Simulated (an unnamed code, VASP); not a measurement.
## One calculation of CdO, two programs

```
CELL_PARAMETERS angstrom
0.00000 2.36506 2.36506
2.36506 0.00000 2.36506
2.36506 2.36506 0.00000
ATOMIC_POSITIONS crystal
Cd 0.00000 0.00000 0.00000
O 0.50000 0.50000 0.50000
```

Alike in both runs: task single point; functional revPBE; dispersion D4; k mesh 10 × 10 × 10; occupations fermi-dirac, width 0.05 eV; no spin polarisation.

```csv
,VASP,unnamed code
version,VASP 6.6.1,unnamed code
potentials or method,"VASP PAW PBE potentials, release 64 (Cd, O)",unnamed-code PAW
plane-wave cutoff (eV),600,420
valence electrons in the cell,18,26
```

The unnamed code gave:

```
gap on the k mesh at the Fermi level (eV) : none
pressure (GPa)                            : -0.1
```

Question: What did VASP give for the same quantities?

Answer: gap on the k mesh at the Fermi level (eV): none; pressure (GPa): 1.1.

VASP's potentials were made for PBE, not for revPBE. A gap of «none» marks a metal or a gap that the smearing closes. VASP's potentials hold 18 valence electrons a cell and the unnamed code's 26, so a difference there can come from the potentials and not from the codes.

How long it took:

- unnamed code: 1.2 s of wall time on 2 threads of an Arm Neoverse V1, started by `dft run input.yaml --threads 2 --pin off --max-ram 5120MiB --backend cpu --events-out ev --progress --plain --runs-dir out`.

Each run was timed once on a host shared with other jobs, which can slow it. A run may also have computed things that aren't shown. The unnamed code was a development build.
